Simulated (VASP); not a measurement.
# ZnO (ZnO (10-10), 2 layers) in VASP: a series of runs

ZnO (ZnO (10-10), 2 layers) is run at these levels: PBE; tasks: single point.

Program: VASP 6.6.1. These are calculated values, not measurements. Logs are shortened: lines on timing, memory, paths and dates and some standing lists are left out, and cuts for length are marked.

**1. The cell of the first run**

The cell holds a slab with vacuum, 4 atoms: a = 3.279 Å, b = 5.294 Å, c = 9.872 Å, α = 90.00°, β = 90.00°, γ = 90.00°.

**2. Single point, PBE**

Contents of INCAR:

```
SYSTEM = ZnO
PREC = Accurate ; ENCUT = 520
EDIFF = 1E-6 ; ISMEAR = -1
SIGMA = 0.02 ; LREAL = .FALSE.
LASPH = .TRUE. ; NELM = 100
ALGO = Normal ; ISIF = 2
LWAVE = .FALSE. ; LCHARG = .FALSE.
LDIPOL = .TRUE. ; IDIPOL = 3
DIPOL = 0.5 0.5 0.500 ; GGA = PE
NBANDS = 26
```

Contents of KPOINTS:

```
regular mesh
0
G
  9 6 1
  0 0 0
```

Contents of POSCAR:

```
ZnO
1.0
    3.2791047000      0.0000000000      0.0000000000
    0.0000000000      5.2939910131      0.0000000000
    0.0000000000      0.0000000000      9.8717000000
Zn O
2 2
Direct
    0.7500000000      0.0813865661      0.5164698180
    0.2500000000      0.5813875750      0.4835299652
    0.7500000000      0.4186134862      0.4558497174
    0.2500000000      0.9186123728      0.5441502826
```

Potentials or basis: VASP PAW PBE potentials, release 64 (Zn, O).

Started as:

```sh
$ cat potpaw_PBE.64/Zn/POTCAR potpaw_PBE.64/O/POTCAR > POTCAR
$ mpirun -np 1 vasp_std > vasp.out
```

OUTCAR:

```text
SYSTEM = ZnO
   PREC = Accurate
   ENCUT = 520
   EDIFF = 1E-6
   ISMEAR = -1
   LREAL = .FALSE.
   LASPH = .TRUE.
   NELM = 100
   ISIF = 2
   GGA = PE

 ion  position               nearest neighbor table
   1  0.750  0.081  0.516-   4 1.87   4 1.87   3 1.88
   2  0.250  0.581  0.484-   3 1.87   3 1.87   4 1.88
   3  0.750  0.419  0.456-   2 1.87   2 1.87   1 1.88
   4  0.250  0.919  0.544-   1 1.87   1 1.87   2 1.88

  LATTYP: Found a simple orthorhombic cell.
 ALAT       =     3.2791047000
 B/A-ratio  =     1.6144623296
 C/A-ratio  =     3.0104863684

  Lattice vectors:

 A1 = (   3.2791047000,   0.0000000000,   0.0000000000)
 A2 = (   0.0000000000,   5.2939910131,   0.0000000000)
 A3 = (   0.0000000000,   0.0000000000,   9.8717000000)

Analysis of symmetry for initial positions (statically):
=====================================================================
 Subroutine PRICEL returns:
 Original cell was already a primitive cell.

 Routine SETGRP: Setting up the symmetry group for a
 simple orthorhombic supercell.

 Subroutine GETGRP returns: Found  4 space group operations
 (whereof  1 operations were pure point group operations)
 out of a pool of  8 trial point group operations.

The static configuration has the point symmetry C_1 .
 The point group associated with its full space group is C_2v.

Analysis of symmetry for dynamics (positions and initial velocities):
=====================================================================
 Subroutine PRICEL returns:
 Original cell was already a primitive cell.

 Routine SETGRP: Setting up the symmetry group for a
 simple orthorhombic supercell.

 Subroutine GETGRP returns: Found  4 space group operations
 (whereof  1 operations were pure point group operations)
 out of a pool of  8 trial point group operations.

The dynamic configuration has the point symmetry C_1 .
 The point group associated with its full space group is C_2v.

 Subroutine INISYM returns: Found  4 space group operations
 (whereof  1 operations are pure point group operations),
 and found     1 'primitive' translations

----------------------------------------------------------------------------------------

                                     Primitive cell

  volume of cell :     171.3683

  direct lattice vectors                    reciprocal lattice vectors
     3.279104700  0.000000000  0.000000000     0.304961290  0.000000000  0.000000000
     0.000000000  5.293991013  0.000000000     0.000000000  0.188893407  0.000000000
     0.000000000  0.000000000  9.871700000     0.000000000  0.000000000  0.101299675

  length of vectors
     3.279104700  5.293991013  9.871700000     0.304961290  0.188893407  0.101299675

  position of ions in fractional coordinates (direct lattice)
     0.750000000  0.081386566  0.516469818
     0.250000000  0.581387575  0.483529965
     0.750000000  0.418613486  0.455849717
     0.250000000  0.918612373  0.544150283

  ion indices of the primitive-cell ions
   primitive index   ion index
                 1           1
                 2           2
                 3           3
                 4           4

----------------------------------------------------------------------------------------

 KPOINTS: regular mesh

Automatic generation of k-mesh.
 Grid dimensions read from file:
 generate k-points for:    9    6    1

 Generating k-lattice:

  Cartesian coordinates                     Fractional coordinates (reciprocal lattice)
     0.033884588  0.000000000  0.000000000     0.111111111  0.000000000  0.000000000
     0.000000000  0.031482235  0.000000000     0.000000000  0.166666667  0.000000000
     0.000000000  0.000000000  0.101299675     0.000000000  0.000000000  1.000000000

  Length of vectors
     0.033884588  0.031482235  0.101299675

  Shift w.r.t. Gamma in fractional coordinates (k-lattice)
     0.000000000  0.000000000  0.000000000

 Subroutine IBZKPT returns following result:
 ===========================================

 Found     20 irreducible k-points:

 Following reciprocal coordinates:
            Coordinates               Weight
  0.000000  0.000000  0.000000      1.000000
  0.111111  0.000000  0.000000      2.000000
  0.222222  0.000000  0.000000      2.000000
  0.333333  0.000000  0.000000      2.000000
  0.444444  0.000000  0.000000      2.000000
  0.000000  0.166667  0.000000      2.000000
[... 12 lines left out ...]
  0.333333  0.500000  0.000000      2.000000
  0.444444  0.500000  0.000000      2.000000
   k-points           NKPTS =     20   k-points in BZ     NKDIM =     20   number of bands    NBANDS=     26
   number of dos      NEDOS =    301   number of ions     NIONS =      4
   total plane-waves  NPLWV =  76800
   dimension x,y,z NGX =    24 NGY =   40 NGZ =   80
   dimension x,y,z NGXF=    48 NGYF=   80 NGZF=  160
   ions per type =               2   2
   NGX,Y,Z   is equivalent  to a cutoff of  12.17, 12.56, 13.47 a.u.
   NGXF,Y,Z  is equivalent  to a cutoff of  24.34, 25.12, 26.95 a.u.
 SYSTEM =  ZnO
   PREC   = accura    normal or accurate (medium, high low for compatibility)
   ISTART =      0    job   : 0-new  1-cont  2-samecut
   ICHARG =      2    charge: 1-file 2-atom 10-const
   ISPIN  =      1    spin polarized calculation?
   LNONCOLLINEAR =      F non collinear calculations
   LSORBIT =      F    spin-orbit coupling
   LASPH  =      T    aspherical Exc in radial PAW
   ENCUT  =  520.0 eV  38.22 Ry    6.18 a.u.   6.10  9.84 18.35*2*pi/ulx,y,z
   NELM   =    100;   NELMIN=  2; NELMDL= -5     # of ELM steps
   EDIFF  = 0.1E-05   stopping-criterion for ELM
   LREAL  =      F    real-space projection
   EDIFFG = 0.1E-04   stopping-criterion for IOM
   NSW    =      0    number of steps for IOM
   IBRION =     -1    ionic relax: 0-MD 1-quasi-New 2-CG
   NFREE  =      0    steps in history (QN), initial steepest desc. (CG)
   ISIF   =      2    stress and relaxation
   ISYM   =      2    0-nonsym 1-usesym 2-fastsym
   POTIM  = 0.5000    time-step for ionic-motion
   TEBEG  =    0.0;   TEEND  =   0.0 temperature during run
   PSTRESS=    0.0 pullay stress
   NELECT =      36.0000    total number of electrons
   NUPDOWN=      -1.0000    fix difference up-down
   EMIN   =  10.00;   EMAX   =-10.00  energy-range for DOS
   EFERMI =   0.00;   METHOD = LEGACY
   ISMEAR =    -1;   SIGMA  =   0.02  broadening in eV -4-tet -1-fermi 0-gaus
   EFERMI_NEDOS =   21; number of points for ismear=-14 and -15
   IALGO  =     38    algorithm
   IMIX   =      4    mixing-type and parameters
     AMIX     =   0.40;   BMIX     =  1.00
     AMIX_MAG =   1.60;   BMIX_MAG =  1.00
  volume/ion in A,a.u.               =      42.84       289.11
  Fermi-wavevector in a.u.,A,eV,Ry     =   0.973193  1.839068 12.886133  0.947104
  Thomas-Fermi vector in A             =   2.103552
   LORBIT       =      0    0 simple, 1 ext, 2 COOP (PROOUT), +10 PAW based schemes
   GGA     = PE    functional components
   LHFCALC =     F    Hartree Fock is set to
   AEXX    =    0.0000 exact exchange contribution
   IVDW    =     0    specifies the selected vdW correction
   LEPSILON=     F    determine dielectric tensor
   LRPA    =     F    only Hartree local field effects (RPA)
 non-spin polarized calculation
  energy-cutoff  :      520.00
  volume of cell :      171.37
 maximum number of plane-waves:      4652
   NGX = 13   NGY = 19   NGZ = 37

 number of electron      35.9999972 magnetization

 dipolmoment           0.000000      0.000000      0.000008 electrons x Angstroem

 Free energy of the ion-electron system (eV)
  ---------------------------------------------------
  ext. energy  EPLUGINS =         0.00000000
  ---------------------------------------------------
  free energy    TOTEN  =       -16.80596645 eV

  energy without entropy =      -16.80596645  energy(sigma->0) =      -16.80596645

 E-fermi :  -3.1191     XC(G=0):  -4.1985

 val. band max:       -3.5612333331   @ k =   0.0000   0.0000   0.0000
 cond. band min:      -1.7849058734   @ k =   0.0000   0.0000   0.0000
 fundamental gap:      1.7763274598
 Fermi energy:        -3.1191426589

 k-point     1 :       0.0000    0.0000    0.0000
  band No.  band energies     occupation
      1     -21.2262      2.00000
      2     -20.6874      2.00000
      3      -9.8546      2.00000
      4      -9.6668      2.00000
      5      -9.5017      2.00000
      6      -8.9137      2.00000
[... 18 lines left out ...]
     25       5.4223      0.00000
     26       5.5244      0.00000

 k-point     2 :       0.1111    0.0000    0.0000
  band No.  band energies     occupation
      1     -21.1820      2.00000
      2     -20.6744      2.00000
      3      -9.8782      2.00000
      4      -9.6056      2.00000
      5      -9.4790      2.00000
      6      -8.9041      2.00000
[... 18 lines left out ...]
     25       5.6038      0.00000
     26       5.7184      0.00000

 k-point     3 :       0.2222    0.0000    0.0000
  band No.  band energies     occupation
      1     -21.0627      2.00000
      2     -20.6463      2.00000
      3      -9.9047      2.00000
      4      -9.4466      2.00000
      5      -9.4162      2.00000
      6      -8.8820      2.00000
[... 18 lines left out ...]
     25       6.0833      0.00000
     26       6.2197      0.00000

 k-point     4 :       0.3333    0.0000    0.0000
  band No.  band energies     occupation
      1     -20.9056      2.00000
      2     -20.6318      2.00000
      3      -9.8586      2.00000
      4      -9.3764      2.00000
      5      -9.2396      2.00000
      6      -8.8417      2.00000
[... 18 lines left out ...]
     25       6.0370      0.00000
     26       6.2761      0.00000
[... 380 lines left out ...]
      1     -20.8548      2.00000
      2     -20.8547      2.00000
      3      -9.7727      2.00000
      4      -9.7726      2.00000
      5      -9.1676      2.00000
      6      -9.1676      2.00000
[... 18 lines left out ...]
     25       5.8140      0.00000
     26       5.8140      0.00000

 k-point    19 :       0.3333    0.5000    0.0000
  band No.  band energies     occupation
      1     -20.7658      2.00000
      2     -20.7657      2.00000
      3      -9.7272      2.00000
      4      -9.7272      2.00000
      5      -9.0407      2.00000
      6      -9.0406      2.00000
[... 18 lines left out ...]
     25       5.2465      0.00000
     26       5.2466      0.00000

 k-point    20 :       0.4444    0.5000    0.0000
  band No.  band energies     occupation
      1     -20.7064      2.00000
      2     -20.7063      2.00000
      3      -9.6592      2.00000
      4      -9.6592      2.00000
      5      -9.0257      2.00000
      6      -9.0256      2.00000
[... 18 lines left out ...]
     25       5.8249      0.00000
     26       5.8249      0.00000

------------------------ aborting loop because EDIFF is reached ----------------------------------------

 vacuum level on the upper side and lower side of the slab       (xc-potential included)        -0.329        -0.329

  FORCE on cell =-STRESS in cart. coord.  units (eV):
  Direction    XX          YY          ZZ          XY          YZ          ZX
  --------------------------------------------------------------------------------------
  -------------------------------------------------------------------------------------
  Total        2.4253376      2.9384693      0.0036880      0.0000000      0.0000000      0.0000000
  in kB       22.6752636     27.4726973      0.0344803      0.0000000      0.0000000      0.0000000
  external PRESSURE =      16.7274804 kB  Pullay stress =       0.0000000 kB

 VOLUME and BASIS-vectors are now :
 -----------------------------------------------------------------------------
  energy-cutoff  :      520.00
  volume of cell :      171.37
      direct lattice vectors                 reciprocal lattice vectors
     3.279104700  0.000000000  0.000000000     0.304961290  0.000000000  0.000000000
     0.000000000  5.293991013  0.000000000     0.000000000  0.188893407  0.000000000
     0.000000000  0.000000000  9.871700000     0.000000000  0.000000000  0.101299675

 POSITION                                       TOTAL-FORCE (eV/Angst)
 -----------------------------------------------------------------------------------
      2.45933      0.43086      5.09844         0.000000      0.000172      0.005888
      0.81978      3.07786      4.77326        -0.000000      0.000172     -0.005888
      2.45933      2.21614      4.50001         0.000000     -0.000172     -0.055546
      0.81978      4.86313      5.37169         0.000000     -0.000172      0.055546
 -----------------------------------------------------------------------------------
    total drift:                                0.000000      0.004683      0.001653

  FREE ENERGIE OF THE ION-ELECTRON SYSTEM (eV)
  ---------------------------------------------------
  free  energy   TOTEN  =       -16.8059664543 eV

  energy  without entropy=      -16.8059664543  energy(sigma->0) =      -16.80596645

 vacuum level on the upper side and lower side of the slab         1.540         1.540
```

Run time: 56 s. Hardware: 1 thread of Intel Xeon 6975P-C (Granite Rapids), shared host; peak memory 0.29 GiB.

Results:

```yaml
Free_energy: -16.8060 eV
Largest_force: 0.056 eV/Å
Band_gap_on_the_k_mesh: 1.78 eV, direct
```

Forces on the atoms (eV/Å):
```
Zn   0.000  0.000  0.006
Zn   0.000  0.000 -0.006
O    0.000  0.000 -0.056
O    0.000  0.000  0.056
```

Levels at points of the mesh, in eV from the valence-band top:
| k point | band 15 | band 16 | band 17 | band 18 | band 19 | band 20 | band 21 | band 22 |
| --- | --- | --- | --- | --- | --- | --- | --- | --- |
| (0.00, 0.00, 0.00) | -1.96 | -1.41 | 0.00 | 0.00 | 1.78 | 4.67 | 5.28 | 6.16 |
| (0.00, 0.50, 0.00) | -0.92 | -0.92 | -0.90 | -0.90 | 3.83 | 3.83 | 5.46 | 5.46 |

**3. Single point, PBE**

Contents of INCAR:

```
PREC = Accurate
ENCUT = 520
EDIFF = 1E-7
ISMEAR = -1
SIGMA = 0.02
LREAL = False
LASPH = True
NELM = 60
ALGO = Normal
ISIF = 2
LWAVE = False
LCHARG = False
LDIPOL = True
IDIPOL = 3
DIPOL = 0.5 0.5 0.500
GGA = PE
NBANDS = 26
```

Contents of KPOINTS:

```
regular mesh
0
Gamma
  9 6 1
```

POSCAR is that of step 2.

Potentials or basis: VASP PAW PBE potentials, release 64 (Zn, O).

Started as:

```sh
$ cat potpaw_PBE.64/Zn/POTCAR potpaw_PBE.64/O/POTCAR > POTCAR
$ mpirun -np 1 vasp_std > vasp.out
```

Run time: 53 s. Hardware: 1 thread of Intel Xeon 6975P-C (Granite Rapids), shared host; peak memory 0.29 GiB.

Results (log left out):

| Property | Result |
| --- | --- |
| Free energy | -16.8060 eV |
| Largest force | 0.056 eV/Å |
| Band gap on the k mesh | 1.78 eV, direct |

Forces on the atoms (eV/Å):
```
Zn   0.000  0.000  0.006
Zn   0.000  0.000 -0.006
O    0.000  0.000 -0.056
O    0.000  0.000  0.056
```

Levels at points of the mesh, in eV from the valence-band top:
```
           k point  band 16  band 17  band 18  band 19  band 20  band 21
(0.00, 0.00, 0.00)    -1.41     0.00     0.00     1.78     4.67     5.28
(0.00, 0.50, 0.00)    -0.92    -0.90    -0.90     3.83     3.83     5.46
```
